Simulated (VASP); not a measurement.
A run of VASP 6.6.1:

INCAR

```
ALGO = Normal
EDIFF = 1E-7
EDIFFG = -0.08
ENCUT = 500
GGA = PE
GGA_COMPAT = False
IBRION = 2
ISIF = 3
ISMEAR = 0
LASPH = True
LCHARG = False
LREAL = False
LWAVE = False
NELM = 120
NELMIN = 4
NSW = 36
PREC = Accurate
SIGMA = 0.15
```

File KPOINTS:

```
k-points
0
Gamma
  3 3 1
```

The input POSCAR:

```
SnTeS4
1.0
    3.6899266600      0.0000000000      0.0000000000
    0.0000000000      3.6899266600      0.0000000000
    0.0000000000      0.0000000000     10.7627657200
Sn Te S
1 1 4
Direct
    0.0000000000      0.0000000000      0.3720980000
    0.5000000000      0.5000000000      0.6467160000
    0.5000000000      0.5000000000      0.2433270100
    0.0000000000      0.0000000000      0.7440829900
    0.5000000000      0.5000000000      0.9182549700
    0.0000000000      0.0000000000      0.0755200000
```

Potentials or basis: VASP PAW PBE potentials, release 64 (Sn_d, Te, S).

Launch:

```bash
$ cat potpaw_PBE.64/Sn_d/POTCAR potpaw_PBE.64/Te/POTCAR potpaw_PBE.64/S/POTCAR > POTCAR
$ mpirun -np 1 vasp_std > vasp.out
```

Hardware: 1 thread of Intel Xeon 8481C (shared host).

Estimate the wall time of this run.

Run time: 11 min on 1 thread of Intel Xeon 8481C, on a shared host, peak memory 0.25 GiB. Counts: scf iterations 427, k points 3, ion steps 35.
